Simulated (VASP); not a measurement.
# Al in VASP: single point with PBE+D3(BJ)

Aim: the single point of Al with PBE+D3(BJ).

Everything below comes from runs of VASP 6.6.1. Logs are shortened: lines on timing, memory, paths and dates and some standing lists are left out, and cuts for length are marked.

## (1) The cell of the first run

The cell holds a slab with vacuum, 4 atoms: a = 2.876 Å, b = 2.876 Å, c = 25.912 Å, α = 90.00°, β = 90.00°, γ = 90.00°.

## (2) Single point, PBE+D3(BJ)

Input file INCAR:

```
SYSTEM = Al
ALGO     = Normal         ! electronic algorithm
DIPOL    = 0.5 0.5 0.694
EDIFF    = 1E-6           ! SCF threshold, eV
ENCUT    = 400            ! plane-wave cutoff, eV
GGA      = PE             ! functional
GGA_COMPAT= .FALSE.      
IDIPOL   = 3            
ISIF     = 2              ! what is computed and relaxed
ISMEAR   = 1              ! smearing method
IVDW     = 12             ! dispersion correction
LASPH    = .TRUE.         ! aspherical terms in the spheres
LCHARG   = .FALSE.        ! write CHGCAR
LDIPOL   = .TRUE.       
LREAL    = .FALSE.        ! projectors in reciprocal space
LWAVE    = .FALSE.        ! write WAVECAR
NBANDS   = 14             ! bands
NELM     = 120            ! most SCF steps
NELMDL   = -8           
PREC     = Accurate       ! precision mode
SIGMA    = 0.1            ! smearing width, eV
```

Input file KPOINTS:

```
k-points
0
G
  12 12 1
  0 0 0
```

Input file POSCAR:

```
Al
1.0
    2.8758975626      0.0000000000      0.0000000000
    0.0000000000      2.8758975626      0.0000000000
    0.0000000000      0.0000000000     25.9119087061
Al
4
Direct
    0.0000000000      0.0000000000      0.5770240781
    0.5000000000      0.5000000000      0.6554342833
    0.0000000000      0.0000000000      0.7320191714
    0.5000000000      0.5000000000      0.8102560161
```

Potentials or basis: VASP PAW PBE potentials, release 64 (Al).

Started as:

```bash
cat potpaw_PBE.64/Al/POTCAR > POTCAR
mpirun -np 1 vasp_std > vasp.out
```

OUTCAR:

```text
SYSTEM = Al
   EDIFF = 1E-6
   ENCUT = 400
   GGA = PE
   ISIF = 2
   ISMEAR = 1
   IVDW = 12
   LASPH = .TRUE.
   LREAL = .FALSE.
   NELM = 120
   NELMDL = -8
   PREC = Accurate
 IVDW          = 12

 ion  position               nearest neighbor table
   1  0.000  0.000  0.577-   2 2.87   2 2.87   2 2.87   2 2.87
   2  0.500  0.500  0.655-   3 2.84   3 2.84   3 2.84   3 2.84   1 2.87   1 2.87   1 2.87   1 2.87

   3  0.000  0.000  0.732-   2 2.84   2 2.84   2 2.84   2 2.84   4 2.87   4 2.87   4 2.87   4 2.87

   4  0.500  0.500  0.810-   3 2.87   3 2.87   3 2.87   3 2.87

  LATTYP: Found a simple tetragonal cell.
 ALAT       =     2.8758975626
 C/A-ratio  =     9.0100249199

  Lattice vectors:

 A1 = (   2.8758975626,   0.0000000000,   0.0000000000)
 A2 = (   0.0000000000,   2.8758975626,   0.0000000000)
 A3 = (   0.0000000000,   0.0000000000,  25.9119087061)

Analysis of symmetry for initial positions (statically):
=====================================================================
 Subroutine PRICEL returns:
 Original cell was already a primitive cell.

 Routine SETGRP: Setting up the symmetry group for a
 simple tetragonal supercell.

 Subroutine GETGRP returns: Found  8 space group operations
 (whereof  8 operations were pure point group operations)
 out of a pool of 16 trial point group operations.

The static configuration has the point symmetry C_4v.

Analysis of symmetry for dynamics (positions and initial velocities):
=====================================================================
 Subroutine PRICEL returns:
 Original cell was already a primitive cell.

 Routine SETGRP: Setting up the symmetry group for a
 simple tetragonal supercell.

 Subroutine GETGRP returns: Found  8 space group operations
 (whereof  8 operations were pure point group operations)
 out of a pool of 16 trial point group operations.

The dynamic configuration has the point symmetry C_4v.

 Subroutine INISYM returns: Found  8 space group operations
 (whereof  8 operations are pure point group operations),
 and found     1 'primitive' translations

----------------------------------------------------------------------------------------

                                     Primitive cell

  volume of cell :     214.3119

  direct lattice vectors                    reciprocal lattice vectors
[... 109 lines left out ...]
   IMIX   =      4    mixing-type and parameters
     AMIX     =   0.40;   BMIX     =  1.00
     AMIX_MAG =   1.60;   BMIX_MAG =  1.00
  volume/ion in A,a.u.               =      53.58       361.56
  Fermi-wavevector in a.u.,A,eV,Ry     =   0.626306  1.183547  5.337009  0.392259
  Thomas-Fermi vector in A             =   1.687513
   LORBIT       =      0    0 simple, 1 ext, 2 COOP (PROOUT), +10 PAW based schemes
   GGA     = PE    functional components
   LHFCALC =     F    Hartree Fock is set to
   AEXX    =    0.0000 exact exchange contribution
   IVDW    =    12    specifies the selected vdW correction
   LEPSILON=     F    determine dielectric tensor
   LRPA    =     F    only Hartree local field effects (RPA)
 non-spin polarized calculation
 Methfessel and Paxton  Order N= 1 SIGMA  =   0.10
  energy-cutoff  :      400.00
  volume of cell :      214.31
 maximum number of plane-waves:      3977
 NGX is ok and might be reduce to    20

 dipolmoment           0.000000      0.000000     -0.003729 electrons x Angstroem

 number of electron      12.0000000 magnetization

 dipolmoment           0.000000      0.000000      0.000067 electrons x Angstroem

 Free energy of the ion-electron system (eV)
  ---------------------------------------------------
  ext. energy  EPLUGINS =         0.00000000
  ---------------------------------------------------
  free energy    TOTEN  =       -13.99732830 eV

  energy without entropy =      -13.99422760  energy(sigma->0) =      -13.99629473

 E-fermi :  -0.4077     XC(G=0):  -3.9290

 val. band max:       -0.4939860615   @ k =   0.3333   0.0000   0.0000
 cond. band min:      -0.3923185416   @ k =   0.4167   0.2500   0.0000
 fundamental gap:      0.1016675199
 Fermi energy:        -0.4077010049

 k-point     1 :       0.0000    0.0000    0.0000
  band No.  band energies     occupation
      1     -11.0318      2.00000
      2      -9.6199      2.00000
      3      -7.5029      2.00000
      4      -4.6545      2.00000
      5      -2.3383      2.00000
      6       1.1147     -0.00000
      7       3.0196      0.00000
      8       3.8203      0.00000
      9       4.0116      0.00000
     10       5.1828      0.00000
     11       5.1867      0.00000
     12       5.1920      0.00000
     13       5.4079      0.00000
     14       5.4079      0.00000
[... 377 lines left out ...]
      1      -6.0448      2.00000
      2      -4.6736      2.00000
      3      -3.2712      2.00000
      4      -2.6159      2.00000
      5      -1.9301      2.00000
      6      -0.1970     -0.01113
      7      -0.0276     -0.00000
      8       0.3470     -0.00000
      9       1.1951     -0.00000
     10       2.2062      0.00000
     11       2.5959      0.00000
     12       3.0430      0.00000
     13       3.2663      0.00000
     14       3.8673      0.00000

 [... further k-points ...]

------------------------ aborting loop because EDIFF is reached ----------------------------------------

 vacuum level on the upper side and lower side of the slab       (xc-potential included)        -0.106        -0.110

 Edisp (eV)   -0.95282

 E8    (eV) :    -0.4436

  FORCE on cell =-STRESS in cart. coord.  units (eV):
  Direction    XX          YY          ZZ          XY          YZ          ZX
  --------------------------------------------------------------------------------------
  -------------------------------------------------------------------------------------
  Total      -2.73709    -2.73709    -0.62720     0.00000     0.00000    -0.00000
  in kB     -20.46225   -20.46225    -4.68888     0.00000     0.00000    -0.00000
  external pressure =      -15.20 kB  Pullay stress =        0.00 kB

 VOLUME and BASIS-vectors are now :
 -----------------------------------------------------------------------------
  energy-cutoff  :      400.00
  volume of cell :      214.31
      direct lattice vectors                 reciprocal lattice vectors
     2.875897563  0.000000000  0.000000000     0.347717531  0.000000000  0.000000000
     0.000000000  2.875897563  0.000000000     0.000000000  0.347717531  0.000000000
     0.000000000  0.000000000 25.911908706     0.000000000  0.000000000  0.038592294

 POSITION                                       TOTAL-FORCE (eV/Angst)
 -----------------------------------------------------------------------------------
      0.00000      0.00000     14.95180         0.000000     -0.000000      0.094499
      1.43795      1.43795     16.98355         0.000000     -0.000000      0.031470
      0.00000      0.00000     18.96801         0.000000      0.000000     -0.040904
      1.43795      1.43795     20.99528         0.000000     -0.000000     -0.085066
 -----------------------------------------------------------------------------------
    total drift:                               -0.000000      0.000000      0.000004

  FREE ENERGIE OF THE ION-ELECTRON SYSTEM (eV)
  ---------------------------------------------------
  free  energy   TOTEN  =       -14.9501528119 eV

  energy  without entropy=      -14.9470521125  energy(sigma->0) =      -14.94911925

 vacuum level on the upper side and lower side of the slab         3.780         3.775
```

Wall time 81 s (1 thread of Intel Xeon 8481C, shared host); peak memory 0.27 GiB.

Results:

```
Free energy                : -14.9502 eV
Largest force              : 0.094 eV/Å
Band gap on the k mesh     : zero (bands 6 and 7 overlap by 2.73 eV)
Dispersion energy per atom : -0.238 eV
```

Forces in eV/Å, atoms in the order of the input:
```
Al   0.000  0.000  0.094
Al   0.000  0.000  0.031
Al   0.000  0.000 -0.041
Al   0.000  0.000 -0.085
```

Levels at points of the mesh, in eV from the Fermi level:
```tsv
k point	band 4	band 5	band 6	band 7	band 8	band 9
(0.00, 0.00, 0.00)	-4.25	-1.93	1.52	3.43	4.23	4.42
(0.50, 0.00, 0.00)	-4.85	-2.80	-2.80	0.02	0.02	2.34
(0.50, 0.50, 0.00)	-1.24	-1.23	-1.23	0.22	0.22	0.74
```

The gap in the log of VASP goes by the Fermi energy; the results here count the filled bands.